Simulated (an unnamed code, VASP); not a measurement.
## W3N4: VASP beside the unnamed code

```
CELL_PARAMETERS angstrom
4.18022 0.00000 0.00000
0.00000 4.18022 0.00000
0.00000 0.00000 4.10706
ATOMIC_POSITIONS crystal
W 0.50000 0.50000 0.00000
W 0.00000 0.50000 0.50000
W 0.50000 0.00000 0.50000
N 0.50000 0.50000 0.50000
N 0.50000 0.00000 0.00000
N 0.00000 0.50000 0.00000
N 0.00000 0.00000 0.50000
```

Change from the starting cell: engineering shear strain xz +0.0000, normal strain along z -0.0175.

Alike in both runs: task single point; functional PBEsol; k mesh 10 × 10 × 10; occupations gaussian, width 0.15 eV; no spin polarisation.

|  | VASP | unnamed code |
| --- | --- | --- |
| version | VASP 6.6.1 | unnamed code |
| potentials or method | VASP PAW PBE potentials, release 64 (W_sv, N) | scalar-relativistic, plane waves, PAW |
| plane-wave cutoff (eV) | 600 | 520 |
| valence electrons in the cell | 62 | 62 |

```tsv
	VASP	unnamed code	unnamed code less VASP
gap on the k mesh at the Fermi level (eV)	none	none	-
pressure (GPa)	8.4	7.0	-1.49
traceless stress, the component that is largest in VASP (GPa)	8.56	8.44	-0.118
```

VASP's potentials were made for PBE, not for PBEsol, and the unnamed code warns of the same on its side. A gap of «none» marks a metal or a gap that the smearing closes. With one functional, cell and mesh, what is left measures potentials, basis and numerics.

Spin-orbit coupling is off throughout.

How long it took:

- unnamed code: 18 s of wall time on 4 threads of an Arm Neoverse N1, started by `dft run input.yaml --threads 4 --pin off --max-ram 8192MiB --backend cpu --events-out ev --progress --plain --runs-dir out`.

Each run was timed once on a host shared with other jobs, which can slow it. A time includes anything else that the run computed. The unnamed code was a development build. These times show the scale of the cost.
